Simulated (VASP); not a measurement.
Crystal: NaF.

```
CELL_PARAMETERS angstrom
3.86806 0.00000 0.00000
-1.93403 3.34984 0.00000
0.00000 0.00000 4.55138
ATOMIC_POSITIONS crystal
Na 0.33333 0.66667 0.93750
Na 0.66667 0.33333 0.43750
F 0.33333 0.66667 0.43750
F 0.66667 0.33333 0.93750
```

Base run:

| Quantity | Value |
| --- | --- |
| Program | VASP 6.6.1 |
| Functional | r2SCAN |
| Potentials or basis | VASP PAW PBE potentials, release 64 (Na_pv, F) |
| Cutoff | 520 eV |
| k mesh | 12 × 12 × 6 |
| Occupations | gaussian, width 0.01 eV |
| Spin | no spin polarisation |

Its results: band gap on the k mesh 6.35 eV; pressure -0.5 GPa.

Q: The run is repeated on the same cell with these changes: functional from r2SCAN to PBE. What comes out?

A: Band gap on the k mesh 5.68 eV; pressure 2.5 GPa.

Caveats: the structure was generated, so it needn't be the stable form of NaF; the PAW data sets were made with another functional, which shifts forces and pressure a little (at least some runs).

A k mesh can miss the band edges.

Wall-clock times with 4 atoms in the input: PBE single point, 39 s; r2SCAN single point, 3.2 min. They ran on one MPI rank of Intel Xeon 6975P-C (Granite Rapids). Launch command: `mpirun -np 1 vasp_std > vasp.out`. Each time covers all that its run computed. The hosts were shared, so the times are rough.
